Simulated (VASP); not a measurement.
# Al12H in VASP: notebook

Al12H is run at these levels: PBE; tasks: single point.

Program: VASP 6.6.1. These are calculated values, not measurements. Logs are shortened: lines on timing, memory, paths and dates and some standing lists are left out, and cuts for length are marked.

### 1 The cell of the first run

The cell holds a slab with vacuum, 13 atoms: a = 5.714 Å, b = 5.714 Å, c = 20.102 Å, α = 90.00°, β = 90.00°, γ = 120.00°.

### 2 Single point, PBE

File INCAR:

```
SYSTEM = Al12H
PREC = Accurate
ENCUT = 520
EDIFF = 1E-7
ISMEAR = 0
SIGMA = 0.1
LREAL = .False.
LASPH = .True.
NELM = 60
ALGO = Normal
ISIF = 2
LWAVE = .False.
LCHARG = .False.
LDIPOL = .True.
IDIPOL = 3
DIPOL = 0.5 0.5 0.328
GGA = PE
NBANDS = 30
```

File KPOINTS:

```
regular mesh
0
Gamma
  6 6 1
  0 0 0
```

File POSCAR:

```
Al12H
1.0
    5.7143028096      0.0000000000      0.0000000000
   -2.8571514048      4.9487313980      0.0000000000
    0.0000000000      0.0000000000     20.1016424997
Al H
12 1
Direct
    0.3333333333      0.1666666667      0.1989887145
    0.3333333333      0.6666666667      0.1989887145
    0.8333333333      0.1666666667      0.1989887145
    0.8333333333      0.6666666667      0.1989887145
    0.1666666667      0.3333333333      0.3134533090
    0.1666666667      0.8333333333      0.3134533090
    0.6666666667      0.3333333333      0.3134533090
    0.6666666667      0.8333333333      0.3134533090
    0.0000000000      0.0000000000      0.4279074459
    0.0000000000      0.5000000000      0.4279074459
    0.5000000000      0.0000000000      0.4279074459
    0.5000000000      0.5000000000      0.4279074459
    0.0000000000      0.0833333333      0.5058615769
```

Potentials or basis: VASP PAW PBE potentials, release 64 (Al, H).

Command:

```console
$ cat potpaw_PBE.64/Al/POTCAR potpaw_PBE.64/H/POTCAR > POTCAR
$ mpirun -np 1 vasp_std > vasp.out
```

OUTCAR:

```text
SYSTEM = Al12H
   PREC = Accurate
   ENCUT = 520
   EDIFF = 1E-7
   ISMEAR = 0
   LREAL = .False.
   LASPH = .True.
   NELM = 60
   ISIF = 2
   GGA = PE

 ion  position               nearest neighbor table
   1  0.333  0.167  0.199-   5 2.83   6 2.83   7 2.83   4 2.86   2 2.86   2 2.86   4 2.86   3 2.86
                             3 2.86
   2  0.333  0.667  0.199-   6 2.83   5 2.83   8 2.83   3 2.86   1 2.86   1 2.86   3 2.86   4 2.86
                             4 2.86
   3  0.833  0.167  0.199-   7 2.83   8 2.83   5 2.83   4 2.86   2 2.86   4 2.86   2 2.86   1 2.86
                             1 2.86
   4  0.833  0.667  0.199-   8 2.83   7 2.83   6 2.83   3 2.86   1 2.86   3 2.86   1 2.86   2 2.86
                             2 2.86
   5  0.167  0.333  0.313-   9 2.83  12 2.83  10 2.83   1 2.83   2 2.83   3 2.83   8 2.86   6 2.86
                             6 2.86   8 2.86   7 2.86   7 2.86
   6  0.167  0.833  0.313-  10 2.83  11 2.83   9 2.83   2 2.83   1 2.83   4 2.83   7 2.86   5 2.86
                             5 2.86   7 2.86   8 2.86   8 2.86
   7  0.667  0.333  0.313-  11 2.83  10 2.83  12 2.83   3 2.83   4 2.83   1 2.83   8 2.86   6 2.86
                             8 2.86   6 2.86   5 2.86   5 2.86
   8  0.667  0.833  0.313-  12 2.83   9 2.83  11 2.83   4 2.83   3 2.83   2 2.83   7 2.86   5 2.86
                             7 2.86   5 2.86   6 2.86   6 2.86
   9  0.000  0.000  0.428-  13 1.64   5 2.83   8 2.83   6 2.83  12 2.86  10 2.86  10 2.86  12 2.86
                            11 2.86  11 2.86
  10  0.000  0.500  0.428-   6 2.83   7 2.83   5 2.83   9 2.86  11 2.86   9 2.86  11 2.86  12 2.86
                            12 2.86
  11  0.500  0.000  0.428-   7 2.83   6 2.83   8 2.83  10 2.86  12 2.86  12 2.86  10 2.86   9 2.86
                             9 2.86
  12  0.500  0.500  0.428-   8 2.83   5 2.83   7 2.83   9 2.86  11 2.86  11 2.86   9 2.86  10 2.86
                            10 2.86
  13  0.000  0.083  0.506-   9 1.64

  LATTYP: Found a hexagonal cell.
 ALAT       =     5.7143028096
 C/A-ratio  =     3.5177769134

  Lattice vectors:

 A1 = (   5.7143028096,   0.0000000000,   0.0000000000)
 A2 = (  -2.8571514048,   4.9487313980,   0.0000000000)
 A3 = (   0.0000000000,   0.0000000000,  20.1016424997)

Analysis of symmetry for initial positions (statically):
=====================================================================
 Subroutine PRICEL returns:
 Original cell was already a primitive cell.

 Routine SETGRP: Setting up the symmetry group for a
 hexagonal supercell.

 Subroutine GETGRP returns: Found  1 space group operations
 (whereof  1 operations were pure point group operations)
 out of a pool of 24 trial point group operations.

The static configuration has the point symmetry C_1 .

Analysis of symmetry for dynamics (positions and initial velocities):
=====================================================================
 Subroutine PRICEL returns:
 Original cell was already a primitive cell.

 Routine SETGRP: Setting up the symmetry group for a
 hexagonal supercell.

 Subroutine GETGRP returns: Found  1 space group operations
 (whereof  1 operations were pure point group operations)
 out of a pool of 24 trial point group operations.

The dynamic configuration has the point symmetry C_1 .

 Subroutine INISYM returns: Found  1 space group operations
 (whereof  1 operations are pure point group operations),
 and found     1 'primitive' translations

----------------------------------------------------------------------------------------

                                     Primitive cell

  volume of cell :     568.4453

  direct lattice vectors                    reciprocal lattice vectors
     5.714302810  0.000000000  0.000000000     0.174999476  0.101035995  0.000000000
    -2.857151405  4.948731398  0.000000000     0.000000000  0.202071990  0.000000000
     0.000000000  0.000000000 20.101642500     0.000000000  0.000000000  0.049747179

  length of vectors
     5.714302810  5.714302810 20.101642500     0.202071990  0.202071990  0.049747179

  position of ions in fractional coordinates (direct lattice)
     0.333333333  0.166666667  0.198988714
     0.333333333  0.666666667  0.198988714
     0.833333333  0.166666667  0.198988714
     0.833333333  0.666666667  0.198988714
     0.166666667  0.333333333  0.313453309
     0.166666667  0.833333333  0.313453309
     0.666666667  0.333333333  0.313453309
     0.666666667  0.833333333  0.313453309
     0.000000000  0.000000000  0.427907446
     0.000000000  0.500000000  0.427907446
[... 45 lines left out ...]

 Following reciprocal coordinates:
            Coordinates               Weight
  0.000000  0.000000  0.000000      1.000000
  0.166667  0.000000  0.000000      2.000000
  0.000000  0.166667  0.000000      2.000000
 -0.166667  0.166667  0.000000      2.000000
  0.333333  0.000000  0.000000      2.000000
  0.000000  0.333333  0.000000      2.000000
[... 12 lines left out ...]
  0.500000 -0.166667  0.000000      2.000000
  0.333333  0.333333  0.000000      2.000000
   k-points           NKPTS =     20   k-points in BZ     NKDIM =     20   number of bands    NBANDS=     30
   number of dos      NEDOS =    301   number of ions     NIONS =     13
   total plane-waves  NPLWV = 264600
   dimension x,y,z NGX =    42 NGY =   42 NGZ =  150
   dimension x,y,z NGXF=    84 NGYF=   84 NGZF=  300
   ions per type =              12   1
   NGX,Y,Z   is equivalent  to a cutoff of  12.22, 12.22, 12.41 a.u.
   NGXF,Y,Z  is equivalent  to a cutoff of  24.44, 24.44, 24.81 a.u.
 SYSTEM =  Al12H
   PREC   = accura    normal or accurate (medium, high low for compatibility)
   ISTART =      0    job   : 0-new  1-cont  2-samecut
   ICHARG =      2    charge: 1-file 2-atom 10-const
   ISPIN  =      1    spin polarized calculation?
   LNONCOLLINEAR =      F non collinear calculations
   LSORBIT =      F    spin-orbit coupling
   LASPH  =      T    aspherical Exc in radial PAW
   ENCUT  =  520.0 eV  38.22 Ry    6.18 a.u.  10.62 10.62 37.38*2*pi/ulx,y,z
   NELM   =     60;   NELMIN=  2; NELMDL= -5     # of ELM steps
   EDIFF  = 0.1E-06   stopping-criterion for ELM
   LREAL  =      F    real-space projection
   EDIFFG = 0.1E-05   stopping-criterion for IOM
   NSW    =      0    number of steps for IOM
   IBRION =     -1    ionic relax: 0-MD 1-quasi-New 2-CG
   NFREE  =      0    steps in history (QN), initial steepest desc. (CG)
   ISIF   =      2    stress and relaxation
   ISYM   =      2    0-nonsym 1-usesym 2-fastsym
   POTIM  = 0.5000    time-step for ionic-motion
   TEBEG  =    0.0;   TEEND  =   0.0 temperature during run
   PSTRESS=    0.0 pullay stress
   NELECT =      37.0000    total number of electrons
   NUPDOWN=      -1.0000    fix difference up-down
   EMIN   =  10.00;   EMAX   =-10.00  energy-range for DOS
   EFERMI =   0.00;   METHOD = LEGACY
   ISMEAR =     0;   SIGMA  =   0.10  broadening in eV -4-tet -1-fermi 0-gaus
   EFERMI_NEDOS =   21; number of points for ismear=-14 and -15
   IALGO  =     38    algorithm
   IMIX   =      4    mixing-type and parameters
     AMIX     =   0.40;   BMIX     =  1.00
     AMIX_MAG =   1.60;   BMIX_MAG =  1.00
  volume/ion in A,a.u.               =      43.73       295.08
  Fermi-wavevector in a.u.,A,eV,Ry     =   0.658535  1.244452  5.900425  0.433669
  Thomas-Fermi vector in A             =   1.730388
   LORBIT       =      0    0 simple, 1 ext, 2 COOP (PROOUT), +10 PAW based schemes
   GGA     = PE    functional components
   LHFCALC =     F    Hartree Fock is set to
   AEXX    =    0.0000 exact exchange contribution
   IVDW    =     0    specifies the selected vdW correction
   LEPSILON=     F    determine dielectric tensor
   LRPA    =     F    only Hartree local field effects (RPA)
 non-spin polarized calculation
 Gauss-broadening in eV      SIGMA  =   0.10
  energy-cutoff  :      520.00
  volume of cell :      568.45
 maximum number of plane-waves:     15351
   NGX = 21   NGY = 21   NGZ = 75

 dipolmoment           0.000000      0.000000     -0.165527 electrons x Angstroem

 number of electron      37.0000000 magnetization

 dipolmoment           0.000000      0.000000      0.069453 electrons x Angstroem

 Free energy of the ion-electron system (eV)
  ---------------------------------------------------
  ext. energy  EPLUGINS =         0.00000000
  ---------------------------------------------------
  free energy    TOTEN  =       -45.05621064 eV

  energy without entropy =      -45.03806277  energy(sigma->0) =      -45.04713671

 E-fermi :   0.1382     XC(G=0):  -4.4839

 val. band max:        0.1317140642   @ k =   0.5000   0.0000   0.0000
 cond. band min:       0.1834486893   @ k =   0.1667   0.1667   0.0000
 fundamental gap:      0.0517346251
 Fermi energy:         0.1381912789

 k-point     1 :       0.0000    0.0000    0.0000
  band No.  band energies     occupation
      1     -10.4834      2.00000
      2      -8.8025      2.00000
      3      -6.2419      2.00000
      4      -4.7220      2.00000
      5      -4.6032      2.00000
      6      -4.5916      2.00000
[... 649 lines left out ...]
     29       3.4492      0.00000
     30       3.4662      0.00000

------------------------ aborting loop because EDIFF is reached ----------------------------------------

 vacuum level on the upper side and lower side of the slab       (xc-potential included)         0.180        -0.269

  FORCE on cell =-STRESS in cart. coord.  units (eV):
  Direction    XX          YY          ZZ          XY          YZ          ZX
  --------------------------------------------------------------------------------------
  -------------------------------------------------------------------------------------
  Total       -2.0709559     -2.3450226      0.8797102     -0.0128339     -0.2199322      0.0833277
  in kB       -5.8370410     -6.6095051      2.4794853     -0.0361728     -0.6198845      0.2348613
  external PRESSURE =      -3.3223536 kB  Pullay stress =       0.0000000 kB

 VOLUME and BASIS-vectors are now :
 -----------------------------------------------------------------------------
  energy-cutoff  :      520.00
  volume of cell :      568.45
      direct lattice vectors                 reciprocal lattice vectors
     5.714302810  0.000000000  0.000000000     0.174999476  0.101035995  0.000000000
    -2.857151405  4.948731398  0.000000000     0.000000000  0.202071990  0.000000000
     0.000000000  0.000000000 20.101642500     0.000000000  0.000000000  0.049747179

 POSITION                                       TOTAL-FORCE (eV/Angst)
 -----------------------------------------------------------------------------------
      1.42858      0.82479      4.00000         0.070410      0.015646     -0.093052
     -0.00000      3.29915      4.00000        -0.010860      0.037491     -0.048775
      4.28573      0.82479      4.00000        -0.070465      0.012290     -0.058930
      2.85715      3.29915      4.00000        -0.002090     -0.055790     -0.102835
      0.00000      1.64958      6.30093        -0.005011      0.152048      0.180057
     -1.42858      4.12394      6.30093         0.173060     -0.100490      0.014947
      2.85715      1.64958      6.30093        -0.018528      0.059093     -0.076721
      1.42858      4.12394      6.30093        -0.140968     -0.083785      0.090778
      0.00000      0.00000      8.60164         0.095741     -0.118671      0.514672
     -1.42858      2.47437      8.60164        -0.123254      0.112595     -0.120269
      2.85715      0.00000      8.60164        -0.121427      0.021510     -0.158866
      1.42858      2.47437      8.60164         0.125938      0.020574     -0.130235
     -0.23810      0.41239     10.16865         0.027453     -0.072511     -0.010772
 -----------------------------------------------------------------------------------
    total drift:                               -0.000002      0.000014     -0.000195

  FREE ENERGIE OF THE ION-ELECTRON SYSTEM (eV)
  ---------------------------------------------------
  free  energy   TOTEN  =       -45.0562106405 eV

  energy  without entropy=      -45.0380627739  energy(sigma->0) =      -45.04713671

 vacuum level on the upper side and lower side of the slab         4.492         4.026
```

Wall time 7 min (1 thread of AMD EPYC 9R45 (Zen 5), shared host); peak memory 0.68 GiB.

What came out:

```
Free energy            : -45.0562 eV
Largest force          : 0.537 eV/Å
Band gap on the k mesh : zero (an odd number of electrons rules out a gap without spin polarisation)
```

Forces in eV/Å, atoms in the order of the input:
```
Al   0.070  0.016 -0.093
Al  -0.011  0.037 -0.049
Al  -0.070  0.012 -0.059
Al  -0.002 -0.056 -0.103
Al  -0.005  0.152  0.180
Al   0.173 -0.100  0.015
Al  -0.019  0.059 -0.077
Al  -0.141 -0.084  0.091
Al   0.096 -0.119  0.515
Al  -0.123  0.113 -0.120
Al  -0.121  0.022 -0.159
Al   0.126  0.021 -0.130
H    0.027 -0.073 -0.011
```

(Continued in part 2 of 2.)

The gap in the log of VASP goes by the Fermi energy; the results here count the filled bands.